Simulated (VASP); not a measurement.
# HfO2 in VASP: a series of runs

Runs on HfO2. Level: r2SCAN. Tasks: single point.

All numbers are computed with VASP 6.6.1; they aren't measurements. Logs are shortened: lines on timing, memory, paths and dates and some standing lists are left out, and cuts for length are marked.

**1. The cell of the first run**

The cell holds a slab with vacuum, 3 atoms: a = 2.972 Å, b = 2.972 Å, c = 29.684 Å, α = 90.00°, β = 90.00°, γ = 120.00°.

**2. Single point, r2SCAN (strain -4.0%)**

POSCAR

```
HfO2
1.0
    2.9721009274      0.0000000000      0.0000000000
   -1.4860504637      2.5739149058      0.0000000000
    0.0000000000      0.0000000000     29.6840926408
Hf O
1 2
Direct
    0.3333333333      0.6666666667      0.3031926934
    0.6666666667      0.3333333333      0.3428069087
    0.6666666667      0.3333333333      0.2635784781
```

INCAR.step1

```
SYSTEM = HfO2
PREC = Accurate
ENCUT = 520
ISMEAR = 0
SIGMA = 0.01
LREAL = .False.
LASPH = .True.
NELM = 80
LDIPOL = .True.
IDIPOL = 3
DIPOL = 0.5 0.5 0.303
NBANDS = 18
GGA = PE
ALGO = Normal
EDIFF = 1E-4
LWAVE = .True.
LCHARG = .False.
```

INCAR.step2

```
SYSTEM = HfO2
PREC = Accurate
ENCUT = 520
EDIFF = 1E-6
ISMEAR = 0
SIGMA = 0.01
LREAL = .False.
LASPH = .True.
NELM = 80
ALGO = Normal
ISIF = 2
LWAVE = .False.
LCHARG = .True.
LDIPOL = .True.
IDIPOL = 3
DIPOL = 0.5 0.5 0.303
METAGGA = R2SCAN
LMIXTAU = .True.
LELF = .True.
LVHAR = .True.
LVACPOTAV = .True.
NBANDS = 18
ISTART = 1
```

KPOINTS

```
regular mesh
0
Gamma
  12 12 1
  0 0 0
```

Potentials or basis: VASP PAW PBE potentials, release 64 (Hf_pv, O).

The run is started by

```sh
$ cat potpaw_PBE.64/Hf_pv/POTCAR potpaw_PBE.64/O/POTCAR > POTCAR
$ cp INCAR.step1 INCAR
$ mpirun -np 1 vasp_std > vasp.out
$ cp INCAR.step2 INCAR
$ mpirun -np 1 vasp_std > vasp.out
```

OUTCAR:

```text
SYSTEM = HfO2
   PREC = Accurate
   ENCUT = 520
   EDIFF = 1E-6
   ISMEAR = 0
   LREAL = .False.
   LASPH = .True.
   NELM = 80
   ISIF = 2
   METAGGA = R2SCAN
   ISTART = 1

 ion  position               nearest neighbor table
   1  0.333  0.667  0.303-   2 2.08   3 2.08   2 2.08   3 2.08   2 2.08   3 2.08
   2  0.667  0.333  0.343-   1 2.08   1 2.08   1 2.08
   3  0.667  0.333  0.264-   1 2.08   1 2.08   1 2.08

  LATTYP: Found a hexagonal cell.
 ALAT       =     2.9721009274
 C/A-ratio  =     9.9875789436

  Lattice vectors:

 A1 = (   2.9721009274,   0.0000000000,   0.0000000000)
 A2 = (  -1.4860504637,   2.5739149058,   0.0000000000)
 A3 = (   0.0000000000,   0.0000000000,  29.6840926408)

Analysis of symmetry for initial positions (statically):
=====================================================================
 Subroutine PRICEL returns:
 Original cell was already a primitive cell.

 Routine SETGRP: Setting up the symmetry group for a
 hexagonal supercell.

 Subroutine GETGRP returns: Found 12 space group operations
 (whereof  6 operations were pure point group operations)
 out of a pool of 24 trial point group operations.

The static configuration has the point symmetry C_3v.
 The point group associated with its full space group is D_3h.

Analysis of symmetry for dynamics (positions and initial velocities):
=====================================================================
 Subroutine PRICEL returns:
 Original cell was already a primitive cell.

 Routine SETGRP: Setting up the symmetry group for a
 hexagonal supercell.

 Subroutine GETGRP returns: Found 12 space group operations
 (whereof  6 operations were pure point group operations)
 out of a pool of 24 trial point group operations.

The dynamic configuration has the point symmetry C_3v.
 The point group associated with its full space group is D_3h.

 Subroutine INISYM returns: Found 12 space group operations
 (whereof  6 operations are pure point group operations),
 and found     1 'primitive' translations

----------------------------------------------------------------------------------------

                                     Primitive cell

  volume of cell :     227.0814

  direct lattice vectors                    reciprocal lattice vectors
     2.972100927  0.000000000  0.000000000     0.336462329  0.194256616  0.000000000
    -1.486050464  2.573914906  0.000000000     0.000000000  0.388513232  0.000000000
     0.000000000  0.000000000 29.684092641     0.000000000  0.000000000  0.033688077

  length of vectors
     2.972100927  2.972100927 29.684092641     0.388513232  0.388513232  0.033688077

  position of ions in fractional coordinates (direct lattice)
     0.333333333  0.666666667  0.303192693
     0.666666667  0.333333333  0.342806909
     0.666666667  0.333333333  0.263578478

  ion indices of the primitive-cell ions
   primitive index   ion index
                 1           1
                 2           2
                 3           3

----------------------------------------------------------------------------------------

 KPOINTS: regular mesh

Automatic generation of k-mesh.
 Grid dimensions read from file:
 generate k-points for:   12   12    1

 Generating k-lattice:

  Cartesian coordinates                     Fractional coordinates (reciprocal lattice)
     0.028038527  0.016188051  0.000000000     0.083333333 -0.000000000  0.000000000
     0.000000000  0.032376103  0.000000000     0.000000000  0.083333333  0.000000000
     0.000000000  0.000000000  0.033688077     0.000000000  0.000000000  1.000000000

  Length of vectors
     0.032376103  0.032376103  0.033688077

  Shift w.r.t. Gamma in fractional coordinates (k-lattice)
     0.000000000  0.000000000  0.000000000

 Subroutine IBZKPT returns following result:
 ===========================================

 Found     19 irreducible k-points:

 Following reciprocal coordinates:
            Coordinates               Weight
  0.000000  0.000000  0.000000      1.000000
  0.083333  0.000000  0.000000      6.000000
  0.166667 -0.000000  0.000000      6.000000
  0.250000 -0.000000  0.000000      6.000000
  0.333333 -0.000000  0.000000      6.000000
  0.416667 -0.000000  0.000000      6.000000
[... 11 lines left out ...]
  0.333333  0.250000  0.000000     12.000000
  0.333333  0.333333  0.000000      2.000000
   k-points           NKPTS =     19   k-points in BZ     NKDIM =     19   number of bands    NBANDS=     18
   number of dos      NEDOS =    301   number of ions     NIONS =      3
   total plane-waves  NPLWV = 129024
   dimension x,y,z NGX =    24 NGY =   24 NGZ =  224
   dimension x,y,z NGXF=    48 NGYF=   48 NGZF=  448
   ions per type =               1   2
   NGX,Y,Z   is equivalent  to a cutoff of  13.42, 13.42, 12.55 a.u.
   NGXF,Y,Z  is equivalent  to a cutoff of  26.85, 26.85, 25.09 a.u.
 SYSTEM =  HfO2
   PREC   = accura    normal or accurate (medium, high low for compatibility)
   ISTART =      1    job   : 0-new  1-cont  2-samecut
   ICHARG =      0    charge: 1-file 2-atom 10-const
   ISPIN  =      1    spin polarized calculation?
   LNONCOLLINEAR =      F non collinear calculations
   LSORBIT =      F    spin-orbit coupling
   LASPH  =      T    aspherical Exc in radial PAW
   ENCUT  =  520.0 eV  38.22 Ry    6.18 a.u.   5.53  5.53 55.19*2*pi/ulx,y,z
   NELM   =     80;   NELMIN=  2; NELMDL=  0     # of ELM steps
   EDIFF  = 0.1E-05   stopping-criterion for ELM
   LREAL  =      F    real-space projection
   EDIFFG = 0.1E-04   stopping-criterion for IOM
   NSW    =      0    number of steps for IOM
   IBRION =     -1    ionic relax: 0-MD 1-quasi-New 2-CG
   NFREE  =      0    steps in history (QN), initial steepest desc. (CG)
   ISIF   =      2    stress and relaxation
   ISYM   =      2    0-nonsym 1-usesym 2-fastsym
   POTIM  = 0.5000    time-step for ionic-motion
   TEBEG  =    0.0;   TEEND  =   0.0 temperature during run
   PSTRESS=    0.0 pullay stress
   NELECT =      22.0000    total number of electrons
   NUPDOWN=      -1.0000    fix difference up-down
   EMIN   =  10.00;   EMAX   =-10.00  energy-range for DOS
   EFERMI =   0.00;   METHOD = LEGACY
   ISMEAR =     0;   SIGMA  =   0.01  broadening in eV -4-tet -1-fermi 0-gaus
   EFERMI_NEDOS =   21; number of points for ismear=-14 and -15
   IALGO  =     38    algorithm
   IMIX   =      4    mixing-type and parameters
     AMIX     =   0.40;   BMIX     =  1.00
     AMIX_MAG =   1.60;   BMIX_MAG =  1.00
  volume/ion in A,a.u.               =      75.69       510.81
  Fermi-wavevector in a.u.,A,eV,Ry     =   0.751892  1.420869  7.691930  0.565341
  Thomas-Fermi vector in A             =   1.848977
   LORBIT       =      0    0 simple, 1 ext, 2 COOP (PROOUT), +10 PAW based schemes
   METAGGA = R2SCAN    functional components
   LHFCALC =     F    Hartree Fock is set to
   AEXX    =    0.0000 exact exchange contribution
   IVDW    =     0    specifies the selected vdW correction
   LEPSILON=     F    determine dielectric tensor
   LRPA    =     F    only Hartree local field effects (RPA)
 non-spin polarized calculation
 Gauss-broadening in eV      SIGMA  =   0.01
  energy-cutoff  :      520.00
  volume of cell :      227.08
 maximum number of plane-waves:      6207
 NGX is ok and might be reduce to    24
   NGX = 11   NGY = 11   NGZ =111

 dipolmoment           0.000000      0.000000      0.000000 electrons x Angstroem

 number of electron      22.0000000 magnetization

 dipolmoment           0.000000      0.000000     -0.000000 electrons x Angstroem

 Free energy of the ion-electron system (eV)
  ---------------------------------------------------
  ext. energy  EPLUGINS =         0.00000000
  ---------------------------------------------------
  free energy    TOTEN  =       -65.85929288 eV

  energy without entropy =      -65.85929288  energy(sigma->0) =      -65.85929288

 E-fermi :  -7.2141     XC(G=0):  -2.0587

 val. band max:       -7.2817249255   @ k =   0.1667   0.1667   0.0000
 cond. band min:      -4.5788651937   @ k =   0.2500   0.2500   0.0000
 fundamental gap:      2.7028597319
 Fermi energy:        -7.2141021542

 k-point     1 :       0.0000    0.0000    0.0000
  band No.  band energies     occupation
      1     -37.6805      2.00000
      2     -37.0812      2.00000
      3     -37.0812      2.00000
      4     -26.1396      2.00000
      5     -23.8246      2.00000
      6     -11.9130      2.00000
[... 10 lines left out ...]
     17       0.9727      0.00000
     18       1.6891      0.00000

 k-point     2 :       0.0833    0.0000    0.0000
  band No.  band energies     occupation
      1     -37.6527      2.00000
      2     -37.1972      2.00000
      3     -37.1018      2.00000
      4     -26.0173      2.00000
      5     -23.8812      2.00000
      6     -11.7783      2.00000
[... 10 lines left out ...]
     17       1.1619      0.00000
     18       1.8933      0.00000

 k-point     3 :       0.1667   -0.0000    0.0000
  band No.  band energies     occupation
      1     -37.5758      2.00000
      2     -37.5006      2.00000
      3     -37.1575      2.00000
      4     -25.7012      2.00000
      5     -24.0366      2.00000
      6     -11.5149      2.00000
[... 10 lines left out ...]
     17       1.6625      0.00000
     18       2.3844      0.00000

 k-point     4 :       0.2500   -0.0000    0.0000
  band No.  band energies     occupation
      1     -37.8874      2.00000
      2     -37.4682      2.00000
      3     -37.2327      2.00000
      4     -25.3075      2.00000
      5     -24.2515      2.00000
      6     -11.6590      2.00000
[... 270 lines left out ...]
      4     -24.6669      2.00000
      5     -24.5584      2.00000
      6     -11.4716      2.00000
[... 10 lines left out ...]
     17       5.7678      0.00000
     18       5.8207      0.00000

 k-point    18 :       0.3333    0.2500    0.0000
  band No.  band energies     occupation
      1     -38.3769      2.00000
      2     -37.7972      2.00000
      3     -37.2022      2.00000
      4     -24.7396      2.00000
      5     -24.4231      2.00000
      6     -11.7791      2.00000
[... 10 lines left out ...]
     17       6.3395      0.00000
     18       6.9908      0.00000

 k-point    19 :       0.3333    0.3333    0.0000
  band No.  band energies     occupation
      1     -38.3213      2.00000
      2     -37.9173      2.00000
      3     -37.1868      2.00000
      4     -24.7630      2.00000
      5     -24.3648      2.00000
      6     -11.9458      2.00000
[... 10 lines left out ...]
     17       6.3396      0.00000
     18       7.7593      0.00000

------------------------ aborting loop because EDIFF is reached ----------------------------------------

 vacuum level on the upper side and lower side of the slab       (xc-potential included)        -0.025        -0.022

  FORCE on cell =-STRESS in cart. coord.  units (eV):
  Direction    XX          YY          ZZ          XY          YZ          ZX
  --------------------------------------------------------------------------------------
  -------------------------------------------------------------------------------------
  Total        5.2990852      5.2990852     -0.4721960      0.0000000      0.0000000      0.0000000
  in kB       37.3878052     37.3878052     -3.3315884      0.0000000      0.0000000      0.0000000
  external PRESSURE =      23.8146740 kB  Pullay stress =       0.0000000 kB

 VOLUME and BASIS-vectors are now :
 -----------------------------------------------------------------------------
  energy-cutoff  :      520.00
  volume of cell :      227.08
      direct lattice vectors                 reciprocal lattice vectors
     2.972100927  0.000000000  0.000000000     0.336462329  0.194256616  0.000000000
    -1.486050464  2.573914906  0.000000000     0.000000000  0.388513232  0.000000000
     0.000000000  0.000000000 29.684092641     0.000000000  0.000000000  0.033688077

 POSITION                                       TOTAL-FORCE (eV/Angst)
 -----------------------------------------------------------------------------------
     -0.00000      1.71594      9.00000        -0.000000     -0.000000      0.000000
      1.48605      0.85797     10.17591         0.000000      0.000000     -0.175361
      1.48605      0.85797      7.82409         0.000000      0.000000      0.175361
 -----------------------------------------------------------------------------------
    total drift:                               -0.000000      0.000000      0.000060

  FREE ENERGIE OF THE ION-ELECTRON SYSTEM (eV)
  ---------------------------------------------------
  free  energy   TOTEN  =       -65.8592928758 eV

  energy  without entropy=      -65.8592928758  energy(sigma->0) =      -65.85929288

 vacuum level on the upper side and lower side of the slab         1.725         1.725
```

Run time: 6.9 min. Hardware: 1 thread of Intel Xeon Platinum 8488C (Sapphire Rapids), shared host; peak memory 0.42 GiB.

Results:

| Quantity | Value |
| --- | --- |
| Free energy | -65.8593 eV |
| Largest force | 0.175 eV/Å |
| Band gap on the k mesh | 2.70 eV (least direct gap 2.84 eV) |
| Ionisation potential of the upper face | 9.01 eV |

Forces in eV/Å, atoms in the order of the input:
```
Hf   0.000  0.000  0.000
O    0.000  0.000 -0.175
O    0.000  0.000  0.175
```

Caveat: the cell differs from its parent crystal (strain -4.0%); the PAW data sets were made with another functional, which shifts forces and pressure a little; spin-orbit coupling is left out, which moves the levels of the heavy elements.

**3. Single point, r2SCAN (strain -2.0%)**

POSCAR

```
HfO2
1.0
    3.0340196968      0.0000000000      0.0000000000
   -1.5170098484      2.6275381330      0.0000000000
    0.0000000000      0.0000000000     29.6840926408
Hf O
1 2
Direct
    0.3333333333      0.6666666667      0.3031926934
    0.6666666667      0.3333333333      0.3423803488
    0.6666666667      0.3333333333      0.2640050381
```

INCAR.step1

```
PREC = Accurate ; ENCUT = 520
ISMEAR = 0 ; SIGMA = 0.01
LREAL = False ; LASPH = True
NELM = 60 ; LDIPOL = True
IDIPOL = 3 ; DIPOL = 0.5 0.5 0.303
NBANDS = 18 ; GGA = PE
ALGO = Normal ; EDIFF = 1E-4
LWAVE = True ; LCHARG = False
```

INCAR.step2

```
PREC = Accurate ; ENCUT = 520
EDIFF = 1E-6 ; ISMEAR = 0
SIGMA = 0.01 ; LREAL = False
LASPH = True ; NELM = 60
ALGO = Normal ; ISIF = 2
LWAVE = False ; LCHARG = True
LDIPOL = True ; IDIPOL = 3
DIPOL = 0.5 0.5 0.303 ; METAGGA = R2SCAN
LMIXTAU = True ; LELF = True
LVHAR = True ; LVACPOTAV = True
NBANDS = 18 ; ISTART = 1
```

KPOINTS

```
regular mesh
0
Gamma
  12 12 1
```

Potentials or basis: VASP PAW PBE potentials, release 64 (Hf_pv, O).

The run is started by

```sh
$ cat potpaw_PBE.64/Hf_pv/POTCAR potpaw_PBE.64/O/POTCAR > POTCAR
$ cp INCAR.step1 INCAR
$ mpirun -np 1 vasp_std > vasp.out
$ cp INCAR.step2 INCAR
$ mpirun -np 1 vasp_std > vasp.out
```

Run time: 6.9 min. Hardware: 1 thread of Intel Xeon Platinum 8488C (Sapphire Rapids), shared host; peak memory 0.41 GiB.

It converged, with:

* Free energy: -66.0218 eV
* Largest force: 0.171 eV/Å
* Band gap on the k mesh: 2.59 eV (least direct gap 2.72 eV)
* Ionisation potential of the upper face: 8.80 eV

Forces on the atoms (eV/Å):
```
Hf   0.000  0.000  0.000
O    0.000  0.000 -0.171
O    0.000  0.000  0.171
```

Levels at points of the mesh, in eV from the valence-band top:
```csv
k point,band 7,band 8,band 9,band 10,band 11,band 12,band 13,band 14,band 15,band 16
"(0.00, 0.00, 0.00)",-3.11,-3.11,-1.74,-1.74,-0.26,4.42,6.48,6.93,6.93,7.80
"(0.50, 0.00, 0.00)",-3.03,-2.95,-2.83,-1.49,-0.13,3.06,7.57,8.02,8.61,10.26
```

Caveat: the cell differs from its parent crystal (strain -2.0%); the PAW data sets were made with another functional, which shifts forces and pressure a little; spin-orbit coupling is left out, which moves the levels of the heavy elements.

**4. Single point, r2SCAN**

This run uses another cell than the first one.

POSCAR

```
HfO2
1.0
    3.0959384661      0.0000000000      0.0000000000
   -1.5479692331      2.6811613602      0.0000000000
    0.0000000000      0.0000000000     29.6840926408
Hf O
1 2
Direct
    0.3333333333      0.6666666667      0.3031926934
    0.6666666667      0.3333333333      0.3420374680
    0.6666666667      0.3333333333      0.2643479189
```

INCAR.step1

```
ALGO = Normal
DIPOL = 0.5 0.5 0.303
EDIFF = 1E-4
ENCUT = 520
GGA = PE
IDIPOL = 3
ISMEAR = 0
LASPH = T
LCHARG = F
LDIPOL = T
LREAL = F
LWAVE = T
NBANDS = 18
NELM = 60
PREC = Accurate
SIGMA = 0.01
```

INCAR.step2

```
ALGO = Normal
DIPOL = 0.5 0.5 0.303
EDIFF = 1E-6
ENCUT = 520
IDIPOL = 3
ISIF = 2
ISMEAR = 0
ISTART = 1
LASPH = T
LCHARG = F
LDIPOL = T
LMIXTAU = T
LREAL = F
LWAVE = F
METAGGA = R2SCAN
NBANDS = 18
NELM = 60
PREC = Accurate
SIGMA = 0.01
```

KPOINTS

```
k-points
0
Gamma
  12 12 1
```

The run is started by

```sh
$ cat potpaw_PBE.64/Hf_pv/POTCAR potpaw_PBE.64/O/POTCAR > POTCAR
$ cp INCAR.step1 INCAR
$ mpirun -np 1 vasp_std > vasp.out
$ cp INCAR.step2 INCAR
$ mpirun -np 1 vasp_std > vasp.out
```

It took 5.5 min on 1 thread of Intel Xeon Platinum 8488C (Sapphire Rapids), shared host; peak memory 0.42 GiB.

The run converged. Its results:

- Free energy: -66.0620 eV
- Largest force: 0.175 eV/Å
- Band gap on the k mesh: 2.46 eV (least direct gap 2.57 eV)

Forces in eV/Å, atoms in the order of the input:
```
Hf   0.000  0.000  0.000
O    0.000  0.000 -0.175
O    0.000  0.000  0.175
```

Levels at points of the mesh, in eV from the valence-band top:
| k point | band 9 | band 10 | band 11 | band 12 | band 13 | band 14 |
| --- | --- | --- | --- | --- | --- | --- |
| (0.00, 0.00, 0.00) | -1.86 | -1.86 | -0.22 | 4.19 | 6.03 | 6.72 |
| (0.50, 0.00, 0.00) | -2.91 | -1.70 | -0.10 | 2.91 | 6.95 | 7.54 |

Caveat: the PAW data sets were made with another functional, which shifts forces and pressure a little; spin-orbit coupling is left out, which moves the levels of the heavy elements.

**5. Summary**

| cell | gap on the mesh (eV) | largest force (eV/Å) |
| --- | --- | --- |
| a = 2.972, b = 2.972, c = 29.684 Å, angles 90.0, 90.0, 120.0°, 3 atoms, atomic positions A | 2.70 | 0.18 |
| a = 3.034, b = 3.034, c = 29.684 Å, angles 90.0, 90.0, 120.0°, 3 atoms, atomic positions B | 2.59 | 0.17 |
| a = 3.096, b = 3.096, c = 29.684 Å, angles 90.0, 90.0, 120.0°, 3 atoms, atomic positions C | 2.46 | 0.17 |

Alike in all rows: task single point; level r2SCAN; potentials or basis VASP PAW PBE potentials, release 64 (Hf_pv, O); no spin polarisation; k mesh 12 × 12 × 1; cutoff (eV) 520; smearing gaussian 0.01 eV.

Caveats: the PAW data sets were made with another functional, which shifts forces and pressure a little; spin-orbit coupling is left out, which moves the levels of the heavy elements.

Absolute energies hang on the potentials; compare differences alone.
